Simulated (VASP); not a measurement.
# SmPb2: single point with PBE

The system is SmPb2.

```
Sm Pb
1.0
     3.49840    0.00000    0.00000
     0.10726    5.95617    0.00000
     0.16332    0.63619    8.95464
Sm Pb
2 4
Direct
  0.00000 0.50000 0.50000
  0.00000 0.00000 0.00000
  0.54047 0.45138 0.17156
  0.51822 0.06165 0.67098
  0.48178 0.93835 0.32902
  0.45953 0.54862 0.82844
```

* Program: VASP 6.6.1
* Task: single point
* Functional: PBE
* Potentials or basis: VASP PAW PBE potentials, release 64 (Sm_3, Pb_d), 4f in core
* Cutoff: 500 eV
* k mesh: 6 × 4 × 2
* Occupations: gaussian, width 0.1 eV
* Spin: no spin polarisation

```
Pressure               : 0.1 GPa
Largest force          : 0.043 eV/Å
Band gap on the k mesh : zero (bands 39 and 40 overlap by 1.99 eV)
```

Forces in eV/Å, atoms in the order of the input:
```
Sm   0.000  0.000  0.000
Sm   0.000  0.000  0.000
Pb  -0.023 -0.014  0.033
Pb   0.018 -0.004 -0.005
Pb  -0.018  0.004  0.005
Pb   0.023  0.014 -0.033
```

Stress tensor (GPa, compression positive):
```
-0.02 -0.14 -0.11
-0.14 -0.02 -0.15
-0.11 -0.15  0.21
```

Levels at points of the mesh, in eV from the Fermi level:
```
           k point  band 36  band 37  band 38  band 39  band 40  band 41  band 42  band 43
(0.00, 0.00, 0.00)    -2.68    -0.95    -0.06     0.28     0.82     1.02     1.95     2.54
(0.50, 0.00, 0.00)    -2.59    -1.08    -0.92    -0.63    -0.59    -0.33    -0.15     0.73
(0.00, 0.50, 0.00)    -0.82    -0.40    -0.36     0.04     0.53     0.99     1.12     2.28
(0.50, 0.50, 0.00)    -2.12    -1.93    -1.89    -0.54    -0.42     0.69     0.82     1.22
(0.00, 0.00, 0.50)    -2.42    -0.99    -0.69     0.27     0.28     1.10     1.33     2.17
(0.50, 0.00, 0.50)    -2.25    -1.80    -1.70    -1.62    -1.49     1.12     1.18     1.22
(0.00, 0.50, 0.50)    -2.39    -0.45    -0.32     0.42     0.83     1.52     1.64     1.95
(0.50, 0.50, 0.50)    -2.70    -2.51    -2.37    -0.23     0.38     0.58     0.99     1.25
```

Run time: 110 s on 1 thread of Intel(R) Xeon(R) 6975P-C (Granite Rapids), with other jobs on the host, peak memory 0.39 GiB.

Caveat: spin-orbit coupling is left out, which moves the levels of the heavy elements; the 4f electrons are frozen in the core, so they carry no moment and show no levels. Spin polarisation is off, so any magnetic state and its effect on volume and gap are missing.
